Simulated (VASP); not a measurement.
# B3As5 (P3m1) in VASP: notebook

Runs on B3As5. Level: PBE. Tasks: single point, relaxation of cell and atoms.

Program: VASP 6.6.1. These are calculated values, not measurements. Logs are shortened: lines on timing, memory, paths and dates and some standing lists are left out, and cuts for length are marked.

## (1) The cell of the first run

Symmetry: P3m1, No. 156, trigonal system. The conventional cell has a = 3.467 Å, b = 3.467 Å, c = 12.372 Å, α = 90.00°, β = 90.00°, γ = 120.00°. B (site symmetry 3m) has 4 As at 2.10 to 2.11 Å within 2.8 Å. B (site symmetry 3m) has 4 As at 2.09 to 2.12 Å within 2.8 Å. B (site symmetry 3m) has 4 As at 2.09 to 2.11 Å within 2.8 Å. Within 2.8 Å of As (site symmetry 3m) lie 4 B at 2.09 to 2.11 Å. As (site symmetry 3m) has 3 B at 2.12 Å within 2.8 Å. As (site symmetry 3m) has 4 B at 2.09 to 2.11 Å within 2.8 Å. Within 2.8 Å of As (site symmetry 3m) lie 1 B at 2.10 Å and 3 As at 2.47 Å. As (site symmetry 3m) has 12 As at 2.47 to 3.47 Å and 1 B at 3.31 Å within 3.5 Å.

## (2) Single point, PBE

INCAR reads:

```
ALGO = Normal
EDIFF = 1E-6
ENCUT = 500
GGA = PE
GGA_COMPAT = False
ISIF = 2
ISMEAR = 0
LASPH = True
LCHARG = False
LREAL = False
LWAVE = False
NBANDS = 27
NELM = 120
PREC = Accurate
SIGMA = 0.1
```

KPOINTS reads:

```
k-points
0
Gamma
  6 6 2
```

POSCAR reads:

```
B3As5
1.0
    3.4671705439      0.0000000000      0.0000000000
   -1.7335852720      3.0026577703      0.0000000000
    0.0000000000      0.0000000000     12.3721857700
B As
3 5
Direct
    0.0000000000      0.0000000000      0.4787242620
    0.3333333333      0.6666666667      0.0321382383
    0.6666666667      0.3333333333      0.2558185965
    0.6666666667      0.3333333333      0.4246359602
    0.0000000000      0.0000000000      0.9760323112
    0.3333333333      0.6666666667      0.2011396646
    0.0000000000      0.0000000000      0.6480665532
    0.3333333333      0.6666666667      0.7649444140
```

Potentials or basis: VASP PAW PBE potentials, release 64 (B, As).

Run with:

```sh
cat potpaw_PBE.64/B/POTCAR potpaw_PBE.64/As/POTCAR > POTCAR
mpirun -np 1 vasp_std > vasp.out
```

OUTCAR:

```text
EDIFF = 1E-6
   ENCUT = 500
   GGA = PE
   ISIF = 2
   ISMEAR = 0
   LASPH = True
   LREAL = False
   NELM = 120
   PREC = Accurate

 ion  position               nearest neighbor table
   1  0.000  0.000  0.479-   7 2.10   4 2.11   4 2.11   4 2.11
   2  0.333  0.667  0.032-   6 2.09   5 2.12   5 2.12   5 2.12
   3  0.667  0.333  0.256-   4 2.09   6 2.11   6 2.11   6 2.11
   4  0.667  0.333  0.425-   3 2.09   1 2.11   1 2.11   1 2.11
   5  0.000  0.000  0.976-   2 2.12   2 2.12   2 2.12
   6  0.333  0.667  0.201-   2 2.09   3 2.11   3 2.11   3 2.11
   7  0.000  0.000  0.648-   1 2.10   8 2.47   8 2.47   8 2.47
   8  0.333  0.667  0.765-   7 2.47   7 2.47   7 2.47

  LATTYP: Found a hexagonal cell.
 ALAT       =     3.4671705439
 C/A-ratio  =     3.5683810800

  Lattice vectors:

 A1 = (   3.4671705439,   0.0000000000,   0.0000000000)
 A2 = (  -1.7335852720,   3.0026577703,   0.0000000000)
 A3 = (   0.0000000000,   0.0000000000,  12.3721857700)

Analysis of symmetry for initial positions (statically):
=====================================================================
 Subroutine PRICEL returns:
 Original cell was already a primitive cell.

 Routine SETGRP: Setting up the symmetry group for a
 hexagonal supercell.

 Subroutine GETGRP returns: Found  6 space group operations
 (whereof  6 operations were pure point group operations)
 out of a pool of 24 trial point group operations.

The static configuration has the point symmetry C_3v.

Analysis of symmetry for dynamics (positions and initial velocities):
=====================================================================
 Subroutine PRICEL returns:
 Original cell was already a primitive cell.

 Routine SETGRP: Setting up the symmetry group for a
 hexagonal supercell.

 Subroutine GETGRP returns: Found  6 space group operations
 (whereof  6 operations were pure point group operations)
 out of a pool of 24 trial point group operations.

The dynamic configuration has the point symmetry C_3v.

 Subroutine INISYM returns: Found  6 space group operations
 (whereof  6 operations are pure point group operations),
 and found     1 'primitive' translations

----------------------------------------------------------------------------------------

                                     Primitive cell

  volume of cell :     128.8034

  direct lattice vectors                    reciprocal lattice vectors
     3.467170544  0.000000000  0.000000000     0.288419617  0.166519143  0.000000000
    -1.733585272  3.002657770  0.000000000     0.000000000  0.333038287  0.000000000
     0.000000000  0.000000000 12.372185770     0.000000000  0.000000000  0.080826462

  length of vectors
     3.467170544  3.467170544 12.372185770     0.333038287  0.333038287  0.080826462

  position of ions in fractional coordinates (direct lattice)
     0.000000000  0.000000000  0.478724262
     0.333333333  0.666666667  0.032138238
     0.666666667  0.333333333  0.255818596
     0.666666667  0.333333333  0.424635960
     0.000000000  0.000000000  0.976032311
     0.333333333  0.666666667  0.201139665
     0.000000000  0.000000000  0.648066553
     0.333333333  0.666666667  0.764944414

  ion indices of the primitive-cell ions
   primitive index   ion index
                 1           1
                 2           2
                 3           3
                 4           4
                 5           5
                 6           6
                 7           7
                 8           8

----------------------------------------------------------------------------------------

 KPOINTS: k-points

Automatic generation of k-mesh.
 Grid dimensions read from file:
 generate k-points for:    6    6    2

 Generating k-lattice:

  Cartesian coordinates                     Fractional coordinates (reciprocal lattice)
     0.048069936  0.027753191  0.000000000     0.166666667  0.000000000  0.000000000
     0.000000000  0.055506381  0.000000000     0.000000000  0.166666667  0.000000000
     0.000000000  0.000000000  0.040413231     0.000000000  0.000000000  0.500000000

  Length of vectors
     0.055506381  0.055506381  0.040413231

  Shift w.r.t. Gamma in fractional coordinates (k-lattice)
     0.000000000  0.000000000  0.000000000

 Subroutine IBZKPT returns following result:
 ===========================================

 Found     14 irreducible k-points:

 Following reciprocal coordinates:
            Coordinates               Weight
  0.000000  0.000000  0.000000      1.000000
  0.166667  0.000000  0.000000      6.000000
  0.333333  0.000000  0.000000      6.000000
  0.500000  0.000000  0.000000      3.000000
  0.166667  0.166667  0.000000      6.000000
  0.333333  0.166667  0.000000     12.000000
  0.333333  0.333333  0.000000      2.000000
  0.000000  0.000000  0.500000      1.000000
  0.166667  0.000000  0.500000      6.000000
  0.333333  0.000000  0.500000      6.000000
  0.500000  0.000000  0.500000      3.000000
  0.166667  0.166667  0.500000      6.000000
  0.333333  0.166667  0.500000     12.000000
  0.333333  0.333333  0.500000      2.000000
   k-points           NKPTS =     14   k-points in BZ     NKDIM =     14   number of bands    NBANDS=     27
   number of dos      NEDOS =    301   number of ions     NIONS =      8
   total plane-waves  NPLWV =  70560
   dimension x,y,z NGX =    28 NGY =   28 NGZ =   90
   dimension x,y,z NGXF=    56 NGYF=   56 NGZF=  180
   ions per type =               3   5
   NGX,Y,Z   is equivalent  to a cutoff of  13.43, 13.43, 12.09 a.u.
   NGXF,Y,Z  is equivalent  to a cutoff of  26.85, 26.85, 24.19 a.u.
 SYSTEM =  unknown system
   PREC   = accura    normal or accurate (medium, high low for compatibility)
   ISTART =      0    job   : 0-new  1-cont  2-samecut
   ICHARG =      2    charge: 1-file 2-atom 10-const
   ISPIN  =      1    spin polarized calculation?
   LNONCOLLINEAR =      F non collinear calculations
   LSORBIT =      F    spin-orbit coupling
   LASPH  =      T    aspherical Exc in radial PAW
   ENCUT  =  500.0 eV  36.75 Ry    6.06 a.u.   6.32  6.32 22.56*2*pi/ulx,y,z
   NELM   =    120;   NELMIN=  2; NELMDL= -5     # of ELM steps
   EDIFF  = 0.1E-05   stopping-criterion for ELM
   LREAL  =      F    real-space projection
   EDIFFG = 0.1E-04   stopping-criterion for IOM
   NSW    =      0    number of steps for IOM
   IBRION =     -1    ionic relax: 0-MD 1-quasi-New 2-CG
   NFREE  =      0    steps in history (QN), initial steepest desc. (CG)
   ISIF   =      2    stress and relaxation
   ISYM   =      2    0-nonsym 1-usesym 2-fastsym
   POTIM  = 0.5000    time-step for ionic-motion
   TEBEG  =    0.0;   TEEND  =   0.0 temperature during run
   PSTRESS=    0.0 pullay stress
   NELECT =      34.0000    total number of electrons
   NUPDOWN=      -1.0000    fix difference up-down
   EMIN   =  10.00;   EMAX   =-10.00  energy-range for DOS
   EFERMI =   0.00;   METHOD = LEGACY
   ISMEAR =     0;   SIGMA  =   0.10  broadening in eV -4-tet -1-fermi 0-gaus
   EFERMI_NEDOS =   21; number of points for ismear=-14 and -15
   IALGO  =     38    algorithm
   IMIX   =      4    mixing-type and parameters
     AMIX     =   0.40;   BMIX     =  1.00
     AMIX_MAG =   1.60;   BMIX_MAG =  1.00
  volume/ion in A,a.u.               =      16.10       108.65
  Fermi-wavevector in a.u.,A,eV,Ry     =   1.050168  1.984529 15.005214  1.102852
  Thomas-Fermi vector in A             =   2.185160
   LORBIT       =      0    0 simple, 1 ext, 2 COOP (PROOUT), +10 PAW based schemes
   GGA     = PE    functional components
   LHFCALC =     F    Hartree Fock is set to
   AEXX    =    0.0000 exact exchange contribution
   IVDW    =     0    specifies the selected vdW correction
   LEPSILON=     F    determine dielectric tensor
   LRPA    =     F    only Hartree local field effects (RPA)
 non-spin polarized calculation
 Gauss-broadening in eV      SIGMA  =   0.10
  energy-cutoff  :      500.00
  volume of cell :      128.80
 maximum number of plane-waves:      3287
 NGX is ok and might be reduce to    28

 number of electron      34.0000000 magnetization

 Free energy of the ion-electron system (eV)
  ---------------------------------------------------
  ext. energy  EPLUGINS =         0.00000000
  ---------------------------------------------------
  free energy    TOTEN  =       -42.25815114 eV

  energy without entropy =      -42.24820699  energy(sigma->0) =      -42.25317906

 E-fermi :   5.7808     XC(G=0): -10.2548

 val. band max:        5.7509984615   @ k =   0.1667   0.0000   0.5000
 cond. band min:       5.9493256140   @ k =   0.3333   0.3333   0.0000
 fundamental gap:      0.1983271525
 Fermi energy:         5.7808111808

 k-point     1 :       0.0000    0.0000    0.0000
  band No.  band energies     occupation
      1      -9.9625      2.00000
      2      -9.0594      2.00000
      3      -8.2348      2.00000
      4      -6.8004      2.00000
      5      -4.3747      2.00000
      6      -0.9803      2.00000
[... 19 lines left out ...]
     26       9.7599      0.00000
     27       9.7599      0.00000

 k-point     2 :       0.1667    0.0000    0.0000
  band No.  band energies     occupation
      1      -9.5655      2.00000
      2      -8.6860      2.00000
      3      -7.8709      2.00000
      4      -6.4506      2.00000
      5      -4.1883      2.00000
      6      -0.9388      2.00000
[... 19 lines left out ...]
     26      10.4668      0.00000
     27      10.9131      0.00000

 k-point     3 :       0.3333    0.0000    0.0000
  band No.  band energies     occupation
      1      -8.4364      2.00000
      2      -7.6492      2.00000
      3      -6.8808      2.00000
      4      -5.5534      2.00000
      5      -4.2690      2.00000
      6      -1.9699      2.00000
[... 294 lines left out ...]
      1      -7.4288      2.00000
      2      -6.8589      2.00000
      3      -6.0934      2.00000
      4      -5.1249      2.00000
      5      -4.8091      2.00000
      6      -2.6079      2.00000
[... 19 lines left out ...]
     26      11.0486      0.00000
     27      11.2926      0.00000

 k-point    14 :       0.3333    0.3333    0.5000
  band No.  band energies     occupation
      1      -6.3073      2.00000
      2      -6.2919      2.00000
      3      -5.7802      2.00000
      4      -5.6914      2.00000
      5      -4.6652      2.00000
      6      -2.7248      2.00000
[... 19 lines left out ...]
     26      12.3192      0.00000
     27      12.6648      0.00000

------------------------ aborting loop because EDIFF is reached ----------------------------------------

  FORCE on cell =-STRESS in cart. coord.  units (eV):
  Direction    XX          YY          ZZ          XY          YZ          ZX
  --------------------------------------------------------------------------------------
  -------------------------------------------------------------------------------------
  Total       -0.0571835     -0.0571835      0.5833758      0.0000000      0.0000000      0.0000000
  in kB       -0.7113017     -0.7113017      7.2565717      0.0000000      0.0000000      0.0000000
  external PRESSURE =       1.9446561 kB  Pullay stress =       0.0000000 kB

 VOLUME and BASIS-vectors are now :
 -----------------------------------------------------------------------------
  energy-cutoff  :      500.00
  volume of cell :      128.80
      direct lattice vectors                 reciprocal lattice vectors
     3.467170544  0.000000000  0.000000000     0.288419617  0.166519143  0.000000000
    -1.733585272  3.002657770  0.000000000     0.000000000  0.333038287  0.000000000
     0.000000000  0.000000000 12.372185770     0.000000000  0.000000000  0.080826462

 POSITION                                       TOTAL-FORCE (eV/Angst)
 -----------------------------------------------------------------------------------
      0.00000      0.00000      5.92287         0.000000     -0.000000      0.008169
     -0.00000      2.00177      0.39762        -0.000000     -0.000000     -0.020022
      1.73359      1.00089      3.16504         0.000000     -0.000000     -0.010697
      1.73359      1.00089      5.25367        -0.000000      0.000000     -0.015723
      0.00000      0.00000     12.07565         0.000000     -0.000000     -0.061292
     -0.00000      2.00177      2.48854         0.000000      0.000000     -0.019103
      0.00000      0.00000      8.01800        -0.000000     -0.000000     -0.065563
     -0.00000      2.00177      9.46403         0.000000     -0.000000      0.184231
 -----------------------------------------------------------------------------------
    total drift:                                0.000000     -0.000000      0.000653

  FREE ENERGIE OF THE ION-ELECTRON SYSTEM (eV)
  ---------------------------------------------------
  free  energy   TOTEN  =       -42.2581511359 eV

  energy  without entropy=      -42.2482069929  energy(sigma->0) =      -42.25317906
```

It took 1.9 min on 1 thread of Intel Xeon 8259CL, shared host; peak memory 0.25 GiB.

Results:

- Free energy: -42.2582 eV
- Pressure: 0.2 GPa
- Largest force: 0.184 eV/Å
- Band gap on the k mesh: zero (bands 17 and 18 overlap by 0.78 eV)

Forces in eV/Å, atoms in the order of the input:
```
B    0.000  0.000  0.008
B    0.000  0.000 -0.020
B    0.000  0.000 -0.011
As   0.000  0.000 -0.016
As   0.000  0.000 -0.061
As   0.000  0.000 -0.019
As   0.000  0.000 -0.066
As   0.000  0.000  0.184
```

Stress tensor (GPa, compression positive):
```
-0.07  0.00  0.00
 0.00 -0.07  0.00
 0.00  0.00  0.73
```

Caveat: semilocal functionals underestimate gaps, and a narrow one can read as zero.

## (3) Single point, PBE

This run uses another cell than the first one, of 16.87 Å³/atom.

INCAR reads:

```
SYSTEM = B3As5
PREC = Accurate
ENCUT = 500
EDIFF = 1E-6
ISMEAR = 0
SIGMA = 0.1
LREAL = .FALSE.
LASPH = .TRUE.
NELM = 120
ALGO = Normal
ISIF = 2
LWAVE = .FALSE.
LCHARG = .FALSE.
GGA = PE
NBANDS = 27
GGA_COMPAT = .FALSE.
```

KPOINTS reads:

```
regular mesh
0
G
  6 6 2
  0 0 0
```

POSCAR reads:

```
B3As5
1.0
    3.4616344780      0.0000000000      0.0000000000
   -1.7308172390      2.9978633965      0.0000000000
    0.0000000000      0.0000000000     13.0032094752
B As
3 5
Direct
    0.3333333333      0.6666666667      0.0414322361
    0.6666666667      0.3333333333      0.2559725375
    0.0000000000      0.0000000000      0.7086983123
    0.0000000000      0.0000000000      0.9917066055
    0.3333333333      0.6666666667      0.2047401546
    0.6666666667      0.3333333333      0.4189978390
    0.3333333333      0.6666666667      0.7513372957
    0.0000000000      0.0000000000      0.5316150193
```

Potentials or basis: VASP PAW PBE potentials, release 64 (B, As).

Run with:

```sh
cat potpaw_PBE.64/B/POTCAR potpaw_PBE.64/As/POTCAR > POTCAR
mpirun -np 1 vasp_std > vasp.out
```

Wall time 1.9 min (1 thread of Intel Xeon 8259CL, shared host); peak memory 0.26 GiB.

It converged, with:

| Quantity | Value |
| --- | --- |
| Free energy | -41.0165 eV |
| Pressure | -0.1 GPa |
| Largest force | 0.208 eV/Å |
| Band gap on the k mesh | zero (bands 17 and 18 overlap by 1.49 eV) |

Forces in eV/Å, atoms in the order of the input:
```
B    0.000  0.000  0.094
B    0.000  0.000 -0.084
B    0.000  0.000 -0.049
As   0.000  0.000 -0.090
As   0.000  0.000 -0.095
As   0.000  0.000  0.024
As   0.000  0.000 -0.008
As   0.000  0.000  0.208
```

Levels at points of the mesh, in eV from the Fermi level:
```tsv
k point	band 13	band 14	band 15	band 16	band 17	band 18	band 19	band 20	band 21	band 22
(0.00, 0.00, 0.00)	-0.82	-0.82	-0.52	-0.40	-0.40	1.86	2.27	2.27	2.27	2.59
(0.50, 0.00, 0.00)	-3.47	-2.87	-2.18	-2.08	-0.92	-0.44	0.55	1.65	1.89	2.63
(0.00, 0.00, 0.50)	-0.88	-0.88	-0.36	-0.36	1.05	1.53	2.25	2.26	2.26	2.40
(0.50, 0.00, 0.50)	-3.52	-2.79	-2.22	-1.81	-0.95	-0.33	0.51	1.60	1.79	2.57
```

Caveat: this functional lacks dispersion, which binds layers or chains, so the pressure and a relaxed spacing across them are unreliable.

## (4) Relaxation of cell and atoms, PBE

INCAR reads:

```
SYSTEM = B3As5
PREC = Accurate
ENCUT = 600
EDIFF = 1E-6
ISMEAR = 0
SIGMA = 0.1
LREAL = .FALSE.
LASPH = .TRUE.
NELM = 100
ALGO = Fast
ISIF = 3
LWAVE = .FALSE.
LCHARG = .FALSE.
GGA = PE
IBRION = 2
NSW = 100
EDIFFG = -0.01
```

KPOINTS reads:

```
regular mesh
0
G
  12 12 4
  0 0 0
```

POSCAR reads:

```
B3As5
1.0
    3.4671705439      0.0000000000      0.0000000000
   -1.7335852720      3.0026577703      0.0000000000
    0.0000000000      0.0000000000     12.3721857700
B As
3 5
Direct
    0.0000000000      0.0000000000      0.4787242620
    0.3333333333      0.6666666667      0.0321382383
    0.6666666667      0.3333333333      0.2558185965
    0.6666666667      0.3333333333      0.4246359602
    0.0000000000      0.0000000000      0.9760323112
    0.3333333333      0.6666666667      0.2011396646
    0.0000000000      0.0000000000      0.6480665532
    0.3333333333      0.6666666667      0.7649444140
```

Run with:

```sh
cat potpaw_PBE.64/B/POTCAR potpaw_PBE.64/As/POTCAR > POTCAR
mpirun -np 1 vasp_std > vasp.out
```

It took 22 min on 1 thread of Oxide Virtual Turin-like, shared host; peak memory 0.38 GiB.

It converged, with:

```yaml
Free_energy: -42.3099 eV
Relaxed_volume: 16.04 Å³/atom
Relaxed_cell: a = 3.458 Å, b = 3.458 Å, c = 12.393 Å, α = 90.00°, β = 90.00°, γ = 120.00°
Space_group_after_relaxing_to_0.1_Å: P3m1 (No. 156)
Energy_gained_by_relaxing: 0.7 meV/atom
Ionic_steps: 12
Pressure_after_relaxing: 0.0 GPa
Largest_force_after_relaxing: 0.009 eV/Å
Band_gap_on_the_k_mesh: zero (bands 17 and 18 overlap by 0.84 eV)
```

Forces in eV/Å, atoms in the order of the input:
```
B    0.000  0.000 -0.002
B    0.000  0.000 -0.001
B    0.000  0.000  0.002
As   0.000  0.000  0.003
As   0.000  0.000 -0.002
As   0.000  0.000  0.002
As   0.000  0.000 -0.009
As   0.000  0.000  0.005
```

The path:
```tsv
step	energy change (eV)	largest force (eV/Å)	pressure (GPa)	volume (Å³)
1	0.0000	0.2503	0.05	128.80
2	-0.0040	0.0849	-0.25	128.89
3	-0.0040	0.0746	-0.23	128.89
4	-0.0046	0.0529	0.07	128.47
5	-0.0046	0.0532	0.08	128.47
6	-0.0050	0.0339	0.04	128.47
7	-0.0052	0.0451	-0.04	128.48
8	-0.0054	0.0320	0.01	128.37
9	-0.0054	0.0279	0.01	128.39
10	-0.0055	0.0158	0.00	128.36
11	-0.0055	0.0180	0.00	128.34
12	-0.0055	0.0085	0.01	128.33
```

Final structure:
```
CELL_PARAMETERS angstrom
3.45786 0.00000 0.00000
-1.72893 2.99459 0.00000
0.00000 0.00000 12.39322
ATOMIC_POSITIONS crystal
B 0.00000 0.00000 0.47903
B 0.33333 0.66667 0.03141
B 0.66667 0.33333 0.25533
As 0.66667 0.33333 0.42439
As 0.00000 0.00000 0.97495
As 0.33333 0.66667 0.20027
As 0.00000 0.00000 0.64874
As 0.33333 0.66667 0.76739
```

Levels at points of the mesh, in eV from the Fermi level:
```tsv
k point	band 13	band 14	band 15	band 16	band 17	band 18	band 19	band 20	band 21	band 22
(0.00, 0.00, 0.00)	-0.82	-0.82	-0.66	-0.66	-0.64	1.60	2.17	2.17	2.19	2.55
(0.50, 0.00, 0.00)	-3.49	-3.48	-3.12	-2.26	-1.97	0.09	0.53	1.08	1.99	2.50
(0.00, 0.00, 0.50)	-1.07	-1.07	-0.46	-0.46	0.52	1.62	2.04	2.12	2.12	2.39
(0.50, 0.00, 0.50)	-3.64	-3.12	-2.83	-2.43	-1.73	-0.20	1.01	1.13	1.77	2.73
```

## (5) Summary

```tsv
task	cell	k mesh	cutoff (eV)	gap on the mesh (eV)	pressure (GPa)	largest force (eV/Å)
single point	a = 3.467, b = 3.467, c = 12.372 Å, angles 90.0, 90.0, 120.0°, 8 atoms, atomic positions A	6 × 6 × 2	500	none	0.2	0.18
single point	a = 3.462, b = 3.462, c = 13.003 Å, angles 90.0, 90.0, 120.0°, 8 atoms, atomic positions B	6 × 6 × 2	500	none	-0.1	0.21
relaxation of cell and atoms	relaxed from a = 3.467, b = 3.467, c = 12.372 Å, angles 90.0, 90.0, 120.0°, 8 atoms, atomic positions A	12 × 12 × 4	600	none	0.0	0.01
```

Alike in all rows: level PBE; potentials or basis VASP PAW PBE potentials, release 64 (B, As); no spin polarisation; smearing gaussian 0.1 eV.

Caveats: semilocal functionals underestimate gaps, and a narrow one can read as zero (at least some runs); this functional lacks dispersion, which binds layers or chains, so the pressure and a relaxed spacing across them are unreliable (at least some runs).

Total energies depend on the potentials used, so only differences within one code and one set of settings carry meaning.

The gap in the log of VASP goes by the Fermi energy; the results here count the filled bands.